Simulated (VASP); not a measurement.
# GaNi2O5 (P4/mmm) in VASP: further runs

Runs on GaNi2O5. Level: PBE. Tasks: single point.

Program: VASP 6.6.1. These are calculated values, not measurements. Logs are shortened: lines on timing, memory, paths and dates and some standing lists are left out, and cuts for length are marked.

### 1 The cell of the first run

Symmetry: P4/mmm, No. 123, tetragonal system. Conventional cell: a = 3.556 Å, b = 3.556 Å, c = 6.249 Å, α = 90.00°, β = 90.00°, γ = 90.00°. Ga (site symmetry 4/mmm) has 8 O at 2.12 Å and 4 Ni at 2.51 Å within 2.8 Å. Within 3.3 Å of Ni (site symmetry 4/mmm) lie 12 O at 2.51 to 2.66 Å and 2 Ga at 3.12 Å. Within 2.8 Å of Ni (site symmetry 4/mmm) lie 8 O at 2.12 Å and 4 Ga at 2.51 Å. O (site symmetry 2mm) has 2 Ga at 2.12 Å and 4 Ni at 2.12 to 2.66 Å and 7 O at 2.29 to 2.66 Å within 2.8 Å. O (site symmetry 4/mmm) has 6 Ni at 2.51 to 3.12 Å and 8 O at 2.66 Å within 3.3 Å.

The cell was generated, and may not be a known phase.

### 2 Single point, PBE, collinear spin, ferromagnetic start

The input, INCAR:

```
SYSTEM = GaNi2O5
ALGO = Normal ; EDIFF = 1E-6
ENCUT = 520 ; GGA = PE
ISIF = 2 ; ISMEAR = 0
ISPIN = 2 ; LASPH = .TRUE.
LCHARG = .FALSE. ; LMAXMIX = 4
LORBIT = 11 ; LREAL = .FALSE.
LWAVE = .FALSE. ; MAGMOM = 0 2 2 0 0 0 0 0
NBANDS = 46 ; NELM = 150
PREC = Accurate ; SIGMA = 0.2
```

The input, KPOINTS:

```
k-points
0
G
  5 5 3
  0 0 0
```

The input, POSCAR:

```
GaNi2O5
1.0
    3.5564891375      0.0000000000      0.0000000000
    0.0000000000      3.5564891375      0.0000000000
    0.0000000000      0.0000000000      6.2491382693
Ga Ni O
1 2 5
Direct
    0.0000000000      0.0000000000      0.5000000000
    0.0000000000      0.0000000000      0.0000000000
    0.5000000000      0.5000000000      0.5000000000
    0.0000000000      0.5000000000      0.3166006982
    0.5000000000      0.0000000000      0.6833993018
    0.5000000000      0.0000000000      0.3166006982
    0.0000000000      0.5000000000      0.6833993018
    0.5000000000      0.5000000000      0.0000000000
```

Potentials or basis: VASP PAW PBE potentials, release 64 (Ga_d, Ni, O).

Command:

```bash
$ cat potpaw_PBE.64/Ga_d/POTCAR potpaw_PBE.64/Ni/POTCAR potpaw_PBE.64/O/POTCAR > POTCAR
$ mpirun -np 1 vasp_std > vasp.out
```

OUTCAR:

```text
SYSTEM = GaNi2O5
   EDIFF = 1E-6
   ENCUT = 520
   GGA = PE
   ISIF = 2
   ISMEAR = 0
   ISPIN = 2
   LASPH = .TRUE.
   LORBIT = 11
   LREAL = .FALSE.
   NELM = 150
   PREC = Accurate

 ion  position               nearest neighbor table
   1  0.000  0.000  0.500-   4 2.12   5 2.12   6 2.12   7 2.12   4 2.12   7 2.12   5 2.12   6 2.12
                             3 2.51   3 2.51   3 2.51   3 2.51
   2  0.000  0.000  0.000-   8 2.51   8 2.51   8 2.51   8 2.51
   3  0.500  0.500  0.500-   4 2.12   5 2.12   6 2.12   7 2.12   5 2.12   6 2.12   4 2.12   7 2.12
                             1 2.51   1 2.51   1 2.51   1 2.51
   4  0.000  0.500  0.317-   1 2.12   3 2.12   1 2.12   3 2.12
   5  0.500  0.000  0.683-   1 2.12   3 2.12   3 2.12   1 2.12
   6  0.500  0.000  0.317-   1 2.12   3 2.12   3 2.12   1 2.12
   7  0.000  0.500  0.683-   1 2.12   3 2.12   1 2.12   3 2.12
   8  0.500  0.500  0.000-   2 2.51   2 2.51   2 2.51   2 2.51

  LATTYP: Found a simple tetragonal cell.
 ALAT       =     3.5564891375
 C/A-ratio  =     1.7571087743

  Lattice vectors:

 A1 = (   3.5564891375,   0.0000000000,   0.0000000000)
 A2 = (   0.0000000000,   3.5564891375,   0.0000000000)
 A3 = (   0.0000000000,   0.0000000000,   6.2491382693)

Analysis of symmetry for initial positions (statically):
=====================================================================
 Subroutine PRICEL returns:
 Original cell was already a primitive cell.

 Routine SETGRP: Setting up the symmetry group for a
 simple tetragonal supercell.

 Subroutine GETGRP returns: Found 16 space group operations
 (whereof 16 operations were pure point group operations)
 out of a pool of 16 trial point group operations.

The static configuration has the point symmetry D_4h.

Analysis of symmetry for dynamics (positions and initial velocities):
=====================================================================
 Subroutine PRICEL returns:
 Original cell was already a primitive cell.

 Routine SETGRP: Setting up the symmetry group for a
 simple tetragonal supercell.

 Subroutine GETGRP returns: Found 16 space group operations
 (whereof 16 operations were pure point group operations)
 out of a pool of 16 trial point group operations.

The dynamic configuration has the point symmetry D_4h.

Analysis of structural, dynamic, and magnetic symmetry:
=====================================================================
 Subroutine PRICEL returns:
 Original cell was already a primitive cell.

 Routine SETGRP: Setting up the symmetry group for a
 simple tetragonal supercell.

 Subroutine GETGRP returns: Found 16 space group operations
 (whereof 16 operations were pure point group operations)
 out of a pool of 16 trial point group operations.

The overall configuration has the point symmetry D_4h.

 Subroutine INISYM returns: Found 16 space group operations
 (whereof 16 operations are pure point group operations),
 and found     1 'primitive' translations

----------------------------------------------------------------------------------------

                                     Primitive cell

  volume of cell :      79.0429

  direct lattice vectors                    reciprocal lattice vectors
     3.556489137  0.000000000  0.000000000     0.281176172  0.000000000  0.000000000
     0.000000000  3.556489137  0.000000000     0.000000000  0.281176172  0.000000000
     0.000000000  0.000000000  6.249138269     0.000000000  0.000000000  0.160022063

  length of vectors
     3.556489137  3.556489137  6.249138269     0.281176172  0.281176172  0.160022063

  position of ions in fractional coordinates (direct lattice)
     0.000000000  0.000000000  0.500000000
     0.000000000  0.000000000  0.000000000
     0.500000000  0.500000000  0.500000000
     0.000000000  0.500000000  0.316600698
     0.500000000  0.000000000  0.683399302
     0.500000000  0.000000000  0.316600698
     0.000000000  0.500000000  0.683399302
     0.500000000  0.500000000  0.000000000

  ion indices of the primitive-cell ions
   primitive index   ion index
                 1           1
                 2           2
                 3           3
                 4           4
                 5           5
                 6           6
                 7           7
                 8           8

[... 45 lines left out ...]
   ions per type =               1   2   5
   NGX,Y,Z   is equivalent  to a cutoff of  13.09, 13.09, 12.77 a.u.
   NGXF,Y,Z  is equivalent  to a cutoff of  26.18, 26.18, 25.54 a.u.
 SYSTEM =  GaNi2O5
   PREC   = accura    normal or accurate (medium, high low for compatibility)
   ISTART =      0    job   : 0-new  1-cont  2-samecut
   ICHARG =      2    charge: 1-file 2-atom 10-const
   ISPIN  =      2    spin polarized calculation?
   LNONCOLLINEAR =      F non collinear calculations
   LSORBIT =      F    spin-orbit coupling
   LASPH  =      T    aspherical Exc in radial PAW
   ENCUT  =  520.0 eV  38.22 Ry    6.18 a.u.   6.61  6.61 11.62*2*pi/ulx,y,z
   NELM   =    150;   NELMIN=  2; NELMDL= -5     # of ELM steps
   EDIFF  = 0.1E-05   stopping-criterion for ELM
   LREAL  =      F    real-space projection
   EDIFFG = 0.1E-04   stopping-criterion for IOM
   NSW    =      0    number of steps for IOM
   IBRION =     -1    ionic relax: 0-MD 1-quasi-New 2-CG
   NFREE  =      0    steps in history (QN), initial steepest desc. (CG)
   ISIF   =      2    stress and relaxation
   ISYM   =      2    0-nonsym 1-usesym 2-fastsym
   POTIM  = 0.5000    time-step for ionic-motion
   TEBEG  =    0.0;   TEEND  =   0.0 temperature during run
   PSTRESS=    0.0 pullay stress
   NELECT =      63.0000    total number of electrons
   NUPDOWN=      -1.0000    fix difference up-down
   EMIN   =  10.00;   EMAX   =-10.00  energy-range for DOS
   EFERMI =   0.00;   METHOD = LEGACY
   ISMEAR =     0;   SIGMA  =   0.20  broadening in eV -4-tet -1-fermi 0-gaus
   EFERMI_NEDOS =   21; number of points for ismear=-14 and -15
   IALGO  =     38    algorithm
   IMIX   =      4    mixing-type and parameters
     AMIX     =   0.40;   BMIX     =  1.00
     AMIX_MAG =   1.60;   BMIX_MAG =  1.00
  volume/ion in A,a.u.               =       9.88        66.68
  Fermi-wavevector in a.u.,A,eV,Ry     =   1.517868  2.868354 31.346775  2.303923
  Thomas-Fermi vector in A             =   2.627065
   LORBIT       =     11    0 simple, 1 ext, 2 COOP (PROOUT), +10 PAW based schemes
   GGA     = PE    functional components
   LHFCALC =     F    Hartree Fock is set to
   AEXX    =    0.0000 exact exchange contribution
   IVDW    =     0    specifies the selected vdW correction
   LEPSILON=     F    determine dielectric tensor
   LRPA    =     F    only Hartree local field effects (RPA)
 spin polarized calculation
 Gauss-broadening in eV      SIGMA  =   0.20
  energy-cutoff  :      520.00
  volume of cell :       79.04
 maximum number of plane-waves:      2147
 NGX is ok and might be reduce to    28

 number of electron      63.0000032 magnetization       3.4681406

 Free energy of the ion-electron system (eV)
  ---------------------------------------------------
  ext. energy  EPLUGINS =         0.00000000
  ---------------------------------------------------
  free energy    TOTEN  =       -37.50221713 eV

  energy without entropy =      -37.30802409  energy(sigma->0) =      -37.40512061

 E-fermi :   4.7456     XC(G=0): -11.9187

 val. band max:        4.7404415918   @ k =   0.2000   0.0000   0.0000
 cond. band min:       4.7569927402   @ k =   0.0000   0.0000   0.3333
 fundamental gap:      0.0165511484
 Fermi energy:         4.7456019359

 spin component 1

 k-point     1 :       0.0000    0.0000    0.0000
  band No.  band energies     occupation
      1     -15.4656      1.00000
      2     -13.6450      1.00000
      3     -13.2992      1.00000
      4     -11.6200      1.00000
      5     -11.4841      1.00000
      6      -9.5416      1.00000
[... 541 lines left out ...]
     42      15.5237      0.00000
     43      15.5421      0.00000
 Fermi energy:         4.7456019359

 spin component 2

 k-point     1 :       0.0000    0.0000    0.0000
  band No.  band energies     occupation
      1     -15.1386      1.00000
      2     -13.2694      1.00000
      3     -12.9282      1.00000
      4     -11.1731      1.00000
      5     -10.9972      1.00000
      6      -9.5391      1.00000
[... 541 lines left out ...]
     42      15.8111      0.00000
     43      15.9447      0.00000
 [bands above 43 left out]

------------------------ aborting loop because EDIFF is reached ----------------------------------------

  FORCE on cell =-STRESS in cart. coord.  units (eV):
  Direction    XX          YY          ZZ          XY          YZ          ZX
  --------------------------------------------------------------------------------------
  -------------------------------------------------------------------------------------
  Total       -1.2052572     -1.2052572     -1.0795142      0.0000000      0.0000000      0.0000000
  in kB      -24.4302099    -24.4302099    -21.8814375      0.0000000      0.0000000      0.0000000
  external PRESSURE =     -23.5806191 kB  Pullay stress =       0.0000000 kB

 VOLUME and BASIS-vectors are now :
 -----------------------------------------------------------------------------
  energy-cutoff  :      520.00
  volume of cell :       79.04
      direct lattice vectors                 reciprocal lattice vectors
     3.556489137  0.000000000  0.000000000     0.281176172  0.000000000  0.000000000
     0.000000000  3.556489137  0.000000000     0.000000000  0.281176172  0.000000000
     0.000000000  0.000000000  6.249138269     0.000000000  0.000000000  0.160022063

 POSITION                                       TOTAL-FORCE (eV/Angst)
 -----------------------------------------------------------------------------------
      0.00000      0.00000      3.12457         0.000000      0.000000      0.000000
      0.00000      0.00000      0.00000         0.000000      0.000000      0.000000
      1.77824      1.77824      3.12457         0.000000      0.000000      0.000000
      0.00000      1.77824      1.97848        -0.000000      0.000000     -0.057585
      1.77824      0.00000      4.27066        -0.000000      0.000000      0.057585
      1.77824      0.00000      1.97848         0.000000     -0.000000     -0.057585
      0.00000      1.77824      4.27066         0.000000      0.000000      0.057585
      1.77824      1.77824      0.00000         0.000000      0.000000      0.000000
 -----------------------------------------------------------------------------------
    total drift:                                0.000000     -0.000000      0.000000

  FREE ENERGIE OF THE ION-ELECTRON SYSTEM (eV)
  ---------------------------------------------------
  free  energy   TOTEN  =       -37.5022171289 eV

  energy  without entropy=      -37.3080240920  energy(sigma->0) =      -37.40512061

 total charge

# of ion       s       p       d       tot
------------------------------------------
    1        0.657   0.688  10.231  11.576
    2        0.181   0.137   8.117   8.436
    3        0.372   0.515   8.226   9.113
    4        1.608   3.279   0.000   4.887
    5        1.608   3.279   0.000   4.887
    6        1.608   3.279   0.000   4.887
    7        1.608   3.279   0.000   4.887
    8        1.606   3.106   0.000   4.712
--------------------------------------------------
tot          9.248  17.563  26.574  53.385

 magnetization (x)

# of ion       s       p       d       tot
------------------------------------------
    1       -0.010  -0.009   0.002  -0.018
    2        0.003   0.001   1.521   1.525
    3       -0.005  -0.006   0.674   0.662
    4        0.004   0.219   0.000   0.223
    5        0.004   0.219   0.000   0.223
    6        0.004   0.219   0.000   0.223
    7        0.004   0.219   0.000   0.223
    8        0.005   0.261   0.000   0.266
--------------------------------------------------
tot          0.007   1.122   2.197   3.326
```

Wall time 14 min (1 thread of Intel Xeon 8259CL, shared host); peak memory 0.25 GiB.

Results:

| Item | Value |
| --- | --- |
| Free energy | -37.5022 eV |
| Pressure | -2.4 GPa |
| Largest force | 0.058 eV/Å |
| Net moment | 3.47 μB per cell |
| Site moments | Ga -0.02; Ni +1.52, +0.66; O +0.22, +0.27 (each value once) μB |
| Valence electrons inside the program's atomic spheres | Ga 11.58; Ni 8.44, 9.11; O 4.89, 4.71 (each value once) |

Forces on the atoms (eV/Å):
```
Ga   0.000  0.000  0.000
Ni   0.000  0.000  0.000
Ni   0.000  0.000  0.000
O    0.000  0.000 -0.058
O    0.000  0.000  0.058
O    0.000  0.000 -0.058
O    0.000  0.000  0.058
O    0.000  0.000  0.000
```

Levels at points of the mesh, in eV from the Fermi level:
Spin up:
```
           k point  band 30  band 31  band 32  band 33  band 34  band 35  band 36  band 37
(0.00, 0.00, 0.00)    -1.16    -0.94    -0.71     0.07     0.37     0.37     1.10     4.82
```
Spin down:
| k point | band 27 | band 28 | band 29 | band 30 | band 31 | band 32 | band 33 | band 34 |
| --- | --- | --- | --- | --- | --- | --- | --- | --- |
| (0.00, 0.00, 0.00) | -0.47 | -0.25 | -0.08 | -0.08 | 0.01 | 0.10 | 0.41 | 0.97 |

Caveat: semilocal functionals often make such compounds metallic where correlation or magnetic order opens a gap, which also shifts bond lengths. With open d or f shells a metallic result of PBE can be an artefact of self-interaction; +U or a hybrid may open a gap.

### 3 Single point, PBE, collinear spin, ferromagnetic start

This run uses another cell than the first one, of 11.21 Å³/atom.

The input, INCAR:

```
SYSTEM = GaNi2O5
  PREC = Accurate
  ENCUT = 600
  EDIFF = 1E-6
  ISMEAR = 0
  SIGMA = 0.2
  LREAL = .False.
  LASPH = .True.
  NELM = 200
  ALGO = Normal
  ISIF = 2
  LWAVE = .False.
  LCHARG = .False.
  ISPIN = 2
  MAGMOM = 0 2 2 0 0 0 0 0
  LORBIT = 11
  LMAXMIX = 4
  GGA = PE
  NBANDS = 46
  GGA_COMPAT = .False.
```

The input, KPOINTS:

```
Automatic mesh
0
Gamma
  4 4 3
  0 0 0
```

The input, POSCAR:

```
GaNi2O5
1.0
    3.7069003292      0.0000000000      0.0000000000
    0.0000000000      3.7069003292      0.0000000000
    0.0000000000      0.0000000000      6.5271436115
Ga Ni O
1 2 5
Direct
    0.0000000000      0.0000000000      0.5000000000
    0.0000000000      0.5000000000      0.0000000000
    0.5000000000      0.0000000000      0.0000000000
    0.0000000000      0.5000000000      0.5000000000
    0.5000000000      0.0000000000      0.5000000000
    0.5000000000      0.5000000000      0.0000000000
    0.0000000000      0.0000000000      0.8282368656
    0.0000000000      0.0000000000      0.1717631344
```

Potentials or basis: VASP PAW PBE potentials, release 64 (Ga_d, Ni, O).

Command:

```bash
$ cat potpaw_PBE.64/Ga_d/POTCAR potpaw_PBE.64/Ni/POTCAR potpaw_PBE.64/O/POTCAR > POTCAR
$ mpirun -np 1 vasp_std > vasp.out
```

It took 7.5 min on 1 thread of Oxide Virtual Turin-like, shared host; peak memory 0.27 GiB.

The run converged. Its results:

| Property | Result |
| --- | --- |
| Free energy | -42.4592 eV |
| Pressure | -0.8 GPa |
| Largest force | 0.050 eV/Å |
| Net moment | 0.00 μB per cell |
| Valence electrons inside the program's atomic spheres | Ga 11.79; Ni 9.10; O 4.93, 5.02, 4.86 (each value once) |

Forces in eV/Å, atoms in the order of the input:
```
Ga   0.000  0.000  0.000
Ni   0.000  0.000  0.000
Ni   0.000  0.000  0.000
O    0.000  0.000  0.000
O    0.000  0.000  0.000
O    0.000  0.000  0.000
O    0.000  0.000  0.050
O    0.000  0.000 -0.050
```

Stress tensor (GPa, compression positive):
```
-1.30  0.00  0.00
 0.00 -1.30  0.00
 0.00  0.00  0.25
```

Levels at points of the mesh, in eV from the Fermi level:
Spin up:
```csv
k point,band 29,band 30,band 31,band 32,band 33,band 34
"(0.00, 0.00, 0.00)",-0.54,-0.39,-0.32,-0.31,-0.31,0.59
"(0.50, 0.00, 0.00)",-0.86,-0.62,-0.61,-0.31,-0.16,0.56
"(0.50, 0.50, 0.00)",-0.55,-0.41,0.11,0.27,0.71,1.75
```
Spin down:
```
           k point  band 27  band 28  band 29  band 30  band 31  band 32  band 33  band 34  band 35  band 36
(0.00, 0.00, 0.00)    -1.19    -0.98    -0.54    -0.39    -0.32    -0.31    -0.31     0.59     0.59     4.14
(0.50, 0.00, 0.00)    -1.05    -1.01    -0.86    -0.61    -0.61    -0.31    -0.15     0.56     0.57     7.97
(0.50, 0.50, 0.00)    -0.98    -0.55    -0.55    -0.41     0.11     0.28     0.71     1.75     1.75     9.19
```

Caveat: the k points lie up to 0.42 Å⁻¹ apart; the moments typed at the start vanished in this run; semilocal functionals often make such compounds metallic where correlation or magnetic order opens a gap, which also shifts bond lengths. With open d or f shells a metallic result of PBE can be an artefact of self-interaction; +U or a hybrid may open a gap.

(Part 1 of 2 ends here.)
